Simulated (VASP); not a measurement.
Crystal: NiTe2.

```
Ni Te
1.0
     0.00000    3.27272    3.27272
     3.27272    0.00000    3.27272
     3.27272    3.27272    0.00000
Ni Te
1 2
Direct
  0.00000 0.00000 0.00000
  0.25000 0.25000 0.25000
  0.75000 0.75000 0.75000
```

Base run:

- Program: VASP 6.6.1
- Functional: PBE
- Potentials or basis: VASP PAW PBE potentials, release 64 (Ni, Te)
- Cutoff: 600 eV
- k mesh: 6 × 6 × 6
- Occupations: fermi-dirac, width 0.02 eV
- Spin: no spin polarisation

Its results: band gap on the k mesh zero (bands 11 and 12 overlap by 1.30 eV); pressure 0.7 GPa.

Problem. The run is repeated on the same cell with these changes: functional from PBE to r2SCAN; cutoff from 600 eV to 660 eV. What comes out?

Solution. Band gap on the k mesh zero (bands 11 and 12 overlap by 1.42 eV); pressure 0.0 GPa.

Caveats: the structure was generated, so it needn't be the stable form of NiTe2; spin-orbit coupling is left out, which moves the levels of the heavy elements; the PAW data sets were made with another functional, which shifts forces and pressure a little (at least some runs).

Wall time of the runs with 3 atoms in the input: PBE single point, 65 s on one MPI rank of Intel Xeon (Emerald Rapids); r2SCAN single point, 3.7 min on one MPI rank of Intel Xeon 8481C. Launch command: `mpirun -np 1 vasp_std > vasp.out`. This isn't a like-for-like benchmark. The hosts were shared, so the times are rough.
